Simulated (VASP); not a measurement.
# P (P6_3/mmc) in VASP: notebook, part 2 of 3

VASP 6.6.1. The steps go on from the part before.

### Step 3. Relaxation of shape and atoms at fixed volume, PBE

This run uses another cell than the first one, of 12.78 Å³/atom.

The input, INCAR:

```
SYSTEM = P
PREC     = Accurate       ! precision mode
ENCUT    = 600            ! plane-wave cutoff, eV
EDIFF    = 1E-7           ! SCF threshold, eV
ISMEAR   = -1             ! smearing method
SIGMA    = 0.05           ! smearing width, eV
LREAL    = .FALSE.        ! projectors in reciprocal space
LASPH    = .TRUE.         ! aspherical terms in the spheres
NELM     = 60             ! most SCF steps
ALGO     = Normal         ! electronic algorithm
ISIF     = 4              ! what is computed and relaxed
LWAVE    = .FALSE.        ! write WAVECAR
LCHARG   = .FALSE.        ! write CHGCAR
GGA      = PE             ! functional
IBRION   = 2              ! ionic algorithm
NSW      = 50             ! ionic steps
EDIFFG   = -0.005         ! ionic threshold
```

The input, KPOINTS:

```
regular mesh
0
G
  17 17 10
  0 0 0
```

The input, POSCAR:

```
P
1.0
    2.5926474465      0.0000000000      0.0000000000
   -1.2963237233      2.2452985518      0.0000000000
    0.0000000000      0.0000000000      4.3905867776
P
2
Direct
    0.3333333333      0.6666666667      0.2500000000
    0.6666666667      0.3333333333      0.7500000000
```

Potentials or basis: VASP PAW PBE potentials, release 64 (P).

Command:

```bash
$ cat potpaw_PBE.64/P/POTCAR > POTCAR
$ mpirun -np 1 vasp_std > vasp.out
```

OUTCAR:

```text
SYSTEM = P
   PREC = Accurate
   ENCUT = 600
   EDIFF = 1E-7
   ISMEAR = -1
   LREAL = .FALSE.
   LASPH = .TRUE.
   NELM = 60
   ISIF = 4
   GGA = PE
   IBRION = 2
   NSW = 50
   EDIFFG = -0.005

 ion  position               nearest neighbor table
   1  0.333  0.667  0.250-   2 2.66   2 2.66   2 2.66   2 2.66   2 2.66   2 2.66
   2  0.667  0.333  0.750-   1 2.66   1 2.66   1 2.66   1 2.66   1 2.66   1 2.66

  LATTYP: Found a hexagonal cell.
 ALAT       =     2.5926474465
 C/A-ratio  =     1.6934762123

  Lattice vectors:

 A1 = (   2.5926474465,   0.0000000000,   0.0000000000)
 A2 = (  -1.2963237233,   2.2452985518,   0.0000000000)
 A3 = (   0.0000000000,   0.0000000000,   4.3905867776)

Analysis of symmetry for initial positions (statically):
=====================================================================
 Subroutine PRICEL returns:
 Original cell was already a primitive cell.

 Routine SETGRP: Setting up the symmetry group for a
 hexagonal supercell.

 Subroutine GETGRP returns: Found 24 space group operations
 (whereof 12 operations were pure point group operations)
 out of a pool of 24 trial point group operations.

The static configuration has the point symmetry D_3d.
 The point group associated with its full space group is D_6h.

Analysis of symmetry for dynamics (positions and initial velocities):
=====================================================================
 Subroutine PRICEL returns:
 Original cell was already a primitive cell.

 Routine SETGRP: Setting up the symmetry group for a
 hexagonal supercell.

 Subroutine GETGRP returns: Found 24 space group operations
 (whereof 12 operations were pure point group operations)
 out of a pool of 24 trial point group operations.

The dynamic configuration has the point symmetry D_3d.
 The point group associated with its full space group is D_6h.

 Subroutine INISYM returns: Found 24 space group operations
 (whereof 12 operations are pure point group operations),
 and found     1 'primitive' translations

----------------------------------------------------------------------------------------

                                     Primitive cell

  volume of cell :      25.5588

  direct lattice vectors                    reciprocal lattice vectors
     2.592647447  0.000000000  0.000000000     0.385706125  0.222687535  0.000000000
    -1.296323723  2.245298552  0.000000000     0.000000000  0.445375070  0.000000000
     0.000000000  0.000000000  4.390586778     0.000000000  0.000000000  0.227759990

  length of vectors
     2.592647447  2.592647447  4.390586778     0.445375070  0.445375070  0.227759990

  position of ions in fractional coordinates (direct lattice)
     0.333333333  0.666666667  0.250000000
     0.666666667  0.333333333  0.750000000

  ion indices of the primitive-cell ions
   primitive index   ion index
                 1           1
                 2           2

----------------------------------------------------------------------------------------

 KPOINTS: regular mesh

Automatic generation of k-mesh.
 Grid dimensions read from file:
 generate k-points for:   17   17   10

 Generating k-lattice:

  Cartesian coordinates                     Fractional coordinates (reciprocal lattice)
[... 49 lines left out ...]
   NGXF,Y,Z  is equivalent  to a cutoff of  30.78, 30.78, 27.26 a.u.
 SYSTEM =  P
   PREC   = accura    normal or accurate (medium, high low for compatibility)
   ISTART =      0    job   : 0-new  1-cont  2-samecut
   ICHARG =      2    charge: 1-file 2-atom 10-const
   ISPIN  =      1    spin polarized calculation?
   LNONCOLLINEAR =      F non collinear calculations
   LSORBIT =      F    spin-orbit coupling
   LASPH  =      T    aspherical Exc in radial PAW
   ENCUT  =  600.0 eV  44.10 Ry    6.64 a.u.   5.18  5.18  8.77*2*pi/ulx,y,z
   NELM   =     60;   NELMIN=  2; NELMDL= -5     # of ELM steps
   EDIFF  = 0.1E-06   stopping-criterion for ELM
   LREAL  =      F    real-space projection
   EDIFFG = -.5E-02   stopping-criterion for IOM
   NSW    =     50    number of steps for IOM
   IBRION =      2    ionic relax: 0-MD 1-quasi-New 2-CG
   NFREE  =      1    steps in history (QN), initial steepest desc. (CG)
   ISIF   =      4    stress and relaxation
   ISYM   =      2    0-nonsym 1-usesym 2-fastsym
   POTIM  = 0.5000    time-step for ionic-motion
   TEBEG  =    0.0;   TEEND  =   0.0 temperature during run
   PSTRESS=    0.0 pullay stress
   NELECT =      10.0000    total number of electrons
   NUPDOWN=      -1.0000    fix difference up-down
   EMIN   =  10.00;   EMAX   =-10.00  energy-range for DOS
   EFERMI =   0.00;   METHOD = LEGACY
   ISMEAR =    -1;   SIGMA  =   0.05  broadening in eV -4-tet -1-fermi 0-gaus
   EFERMI_NEDOS =   21; number of points for ismear=-14 and -15
   IALGO  =     38    algorithm
   IMIX   =      4    mixing-type and parameters
     AMIX     =   0.40;   BMIX     =  1.00
     AMIX_MAG =   1.60;   BMIX_MAG =  1.00
  volume/ion in A,a.u.               =      12.78        86.24
  Fermi-wavevector in a.u.,A,eV,Ry     =   1.197369  2.262700 19.506581  1.433693
  Thomas-Fermi vector in A             =   2.333286
   LORBIT       =      0    0 simple, 1 ext, 2 COOP (PROOUT), +10 PAW based schemes
   GGA     = PE    functional components
   LHFCALC =     F    Hartree Fock is set to
   AEXX    =    0.0000 exact exchange contribution
   IVDW    =     0    specifies the selected vdW correction
   LEPSILON=     F    determine dielectric tensor
   LRPA    =     F    only Hartree local field effects (RPA)
 conjugate gradient relaxation of ions
 non-spin polarized calculation
  energy-cutoff  :      600.00
  volume of cell :       25.56
 maximum number of plane-waves:       869
 NGX is ok and might be reduce to    24

--------------------------------------- Ionic step        1  -------------------------------------------

 number of electron      10.0000001 magnetization

 Free energy of the ion-electron system (eV)
  ---------------------------------------------------
  ext. energy  EPLUGINS =         0.00000000
  ---------------------------------------------------
  free energy    TOTEN  =        -8.98834268 eV

  energy without entropy =       -8.98193603  energy(sigma->0) =       -8.98513936

------------------------ aborting loop because EDIFF is reached ----------------------------------------

  FORCE on cell =-STRESS in cart. coord.  units (eV):
  Direction    XX          YY          ZZ          XY          YZ          ZX
  --------------------------------------------------------------------------------------
  -------------------------------------------------------------------------------------
  Total        2.4579944      2.4579944      2.1427568     -0.0000000     -0.0000000      0.0000000
  in kB      154.0818037    154.0818037    134.3208189     -0.0000000     -0.0000000      0.0000000
  external PRESSURE =     147.4948088 kB  Pullay stress =       0.0000000 kB
[... 59 lines left out ...]
--------------------------------------- Ionic step        3  -------------------------------------------

 number of electron      10.0000001 magnetization

 Free energy of the ion-electron system (eV)
  ---------------------------------------------------
  ext. energy  EPLUGINS =         0.00000000
  ---------------------------------------------------
  free energy    TOTEN  =        -8.98969584 eV

  energy without entropy =       -8.98318381  energy(sigma->0) =       -8.98643983

 E-fermi :  11.8230     XC(G=0): -12.0578

 val. band max:       11.8210838937   @ k =   0.1765   0.1176   0.1000
 cond. band min:      11.8441663071   @ k =   0.4706  -0.0000   0.3000
 fundamental gap:      0.0230824134
 Fermi energy:        11.8230136900

 k-point     1 :       0.0000    0.0000    0.0000
  band No.  band energies     occupation
      1      -6.0233      2.00000
      2       0.3779      2.00000
      3       2.5259      2.00000
      4      17.5994      0.00000
      5      17.5994      0.00000
      6      19.3937      0.00000
      7      19.5026      0.00000
      8      19.5026      0.00000
      9      22.6380      0.00000
[... 265 lines left out ...]
 k-point    24 :       0.1765    0.1765    0.0000
  band No.  band energies     occupation
      1      -3.4373      2.00000
      2       2.8742      2.00000
      3       4.9724      2.00000
      4       8.7636      2.00000
      5       9.9395      2.00000
      6      14.6793      0.00000
      7      15.1211      0.00000
      8      15.7677      0.00000
      9      19.8630      0.00000

 [... further k-points ...]

------------------------ aborting loop because EDIFF is reached ----------------------------------------

  FORCE on cell =-STRESS in cart. coord.  units (eV):
  Direction    XX          YY          ZZ          XY          YZ          ZX
  --------------------------------------------------------------------------------------
  -------------------------------------------------------------------------------------
  Total        2.3228387      2.3228387      2.3242740     -0.0000000     -0.0000000      0.0000000
  in kB      145.6094345    145.6094345    145.6994050     -0.0000000     -0.0000000      0.0000000
  external PRESSURE =     145.6394247 kB  Pullay stress =       0.0000000 kB
[... 17 lines left out ...]
  FREE ENERGIE OF THE ION-ELECTRON SYSTEM (eV)
  ---------------------------------------------------
  free  energy   TOTEN  =        -8.9896958404 eV

  energy  without entropy=       -8.9831838123  energy(sigma->0) =       -8.98643983

 reached required accuracy - stopping structural energy minimisation
```

Run time: 61 s. Hardware: 1 thread of Intel Xeon Platinum 8259CL at 2.50GHz (Skylake/Cascade Lake), shared host; peak memory 0.18 GiB.

What came out:

| Property | Result |
| --- | --- |
| Free energy | -8.9897 eV |
| Energy gained by relaxing | 0.7 meV/atom |
| Ionic steps | 3 |
| Pressure after relaxing | 14.6 GPa |
| Band gap on the k mesh | zero (bands 5 and 6 overlap by 12.11 eV) |

The path:
```
step  energy change (eV)  largest force (eV/Å)  pressure (GPa)  volume (Å³)
   1              0.0000                0.0000           14.75        25.56
   2             -0.0011                0.0000           14.63        25.56
   3             -0.0014                0.0000           14.56        25.56
```

Final structure:
```yaml
crystal:
  lattice:
    - [2.60355, 0.00000, 0.00000]
    - [-1.30178, 2.25474, 0.00000]
    - [0.00000, 0.00000, 4.35388]
  atoms:
    - { symbol: P, position: [0.33333, 0.66667, 0.25000] }
    - { symbol: P, position: [0.66667, 0.33333, 0.75000] }
```

(Continued in part 3 of 3.)

The gap in the log of VASP goes by the Fermi energy; the results here count the filled bands.